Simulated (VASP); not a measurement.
Write the native input for VASP 6.6.1 that does the following.

- Task: single point
- Functional: PBEsol
- Potentials or basis: VASP PAW PBE potentials, release 64 (Ir)
- Cutoff: 400 eV
- k mesh: 15 × 15 × 1
- Occupations: methfessel-paxton, width 0.1 eV
- Spin: no spin polarisation
- Dipole correction: yes
- Further INCAR settings: ALGO = Normal; EDIFF = 1e-06; NBANDS = 26; NELMDL = -8

The structure of Ir lies in POSCAR:

```
Ir
1.0
    2.6902190668      0.0000000000      0.0000000000
   -1.3451095334      2.3297980536      0.0000000000
    0.0000000000      0.0000000000     27.8634398015
Ir
4
Direct
    0.6666666667      0.3333333333      0.5298514406
    0.3333333333      0.6666666667      0.6092012801
    0.0000000000      1.0000000000      0.6887130445
    0.6666666667      0.3333333333      0.7664595620
```

The input as run:

INCAR

```
SYSTEM = Ir
PREC = Accurate
ENCUT = 400
EDIFF = 1E-6
ISMEAR = 1
SIGMA = 0.1
LREAL = .False.
LASPH = .True.
NELM = 120
ALGO = Normal
ISIF = 2
LWAVE = .False.
LCHARG = .False.
LDIPOL = .True.
IDIPOL = 3
DIPOL = 0.5 0.5 0.649
GGA = PS
NBANDS = 26
GGA_COMPAT = .False.
NELMDL = -8
```

KPOINTS

```
regular mesh
0
Gamma
  15 15 1
  0 0 0
```

Potentials or basis: VASP PAW PBE potentials, release 64 (Ir).

The run is started by

```bash
$ cat potpaw_PBE.64/Ir/POTCAR > POTCAR
$ mpirun -np 1 vasp_std > vasp.out
```

Results of the run:

The largest force is 0.366 eV/Å and the band gap on the k mesh is zero (bands 18 and 19 overlap by 2.23 eV).

Caveat: the PAW data sets were made with another functional, which shifts forces and pressure a little; spin-orbit coupling is left out, which moves the levels of the heavy elements.

Wall time 5 min on 1 thread of Intel Xeon 8481C, on a shared host, peak memory 0.26 GiB.
